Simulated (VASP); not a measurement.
Au, 1 atom in the cell. It takes space group I4/mmm (No. 139, tetragonal). The conventional cell has a = 3.315 Å, b = 3.315 Å, c = 3.364 Å, α = 90.00°, β = 90.00°, γ = 90.00°. Au (site symmetry 4/mmm) has 14 Au at 2.88 to 3.36 Å within 3.8 Å.  This cell differs from its parent crystal: strain +0.0150 x Voigt [0, 1, 0, 0, 0, 0].

```yaml
Program: VASP 6.6.1
Task: single point
Functional: PBEsol
Potentials_or_basis: VASP PAW PBE potentials, release 64 (Au)
Cutoff: 520 eV
k_mesh: 20 × 20 × 20
Occupations: gaussian, width 0.15 eV
Spin: no spin polarisation
Dipole_correction: no
Further_INCAR_settings: ALGO = Fast; EDIFF = 1e-07; NBANDS = 12
```

Potentials or basis: VASP PAW PBE potentials, release 64 (Au).

The run is started by

```console
$ cat potpaw_PBE.64/Au/POTCAR > POTCAR
$ mpirun -np 1 vasp_std > vasp.out
```

Hardware: 1 thread of Intel(R) Xeon(R) 6975P-C (Granite Rapids), with other jobs on the host.

Q: Estimate the wall time of this run.

A: It took 39 s on 1 thread of Intel(R) Xeon(R) 6975P-C (Granite Rapids) (shared host), peak memory 0.26 GiB. Counts: scf iterations 13, k points 641.
